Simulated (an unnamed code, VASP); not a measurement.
LaOsS2O in VASP and in the unnamed code

```
La Os S O
1.0
     3.93284    0.00000    0.00000
     0.00000    3.94406    0.00000
     0.00000    0.00000   12.26687
La Os S O
2 2 4 2
Direct
  0.25000 0.25000 0.10556
  0.75000 0.75000 0.89444
  0.25000 0.25000 0.57457
  0.75000 0.75000 0.42543
  0.25000 0.25000 0.39368
  0.75000 0.75000 0.60632
  0.25000 0.25000 0.76516
  0.75000 0.75000 0.23484
  0.75000 0.25000 0.99987
  0.25000 0.75000 0.00013
```

Alike in both runs: functional r2SCAN; k mesh 7 × 7 × 2; no spin polarisation.

The unnamed code relaxed the structure, and its values are those at the end. VASP's run is a single point on that final structure, the one shown.

|  | VASP | unnamed code |
| --- | --- | --- |
| version | VASP 6.6.1 | unnamed code |
| potentials or method | VASP PAW PBE potentials, release 64 (La, Os, S, O), cutoff 520 eV | PAW plane waves |
| occupations | fermi-dirac, width 0.1 eV | fermi-dirac |
| valence electrons in the cell | 74 | 90 |

```tsv
	VASP	unnamed code	unnamed code less VASP
pressure (GPa)	-4.8	-4.7	+0.07
rms of the force components (eV/Å)	0.031	0.006	-0.0248
```

VASP's potentials were made for PBE, not for r2SCAN. VASP's potentials hold 74 valence electrons a cell and the unnamed code's 90, so a difference there can come from the potentials and not from the codes. The unnamed code's warnings: stress scf threshold loose.

Neither program's run includes spin-orbit coupling.

Cost of the runs:

|  | VASP | unnamed code |
| --- | --- | --- |
| wall time | not given | 195 s |
| run on | 1 core | 2 threads |
| processor | Intel Xeon Platinum 8559C (Emerald Rapids) | Arm Neoverse V1 |
| launch command | `mpirun -np 1 vasp_std > vasp.out` | `dft run input.yaml --threads 2 --pin off --max-ram 3584MiB --backend cpu --events-out ev --progress --plain --runs-dir out` |

Each run was timed once on a host shared with other jobs, which can slow it. The unnamed code's time covers its whole relaxation, of 6 steps. The unnamed code was a development build. These times show the scale of the cost.
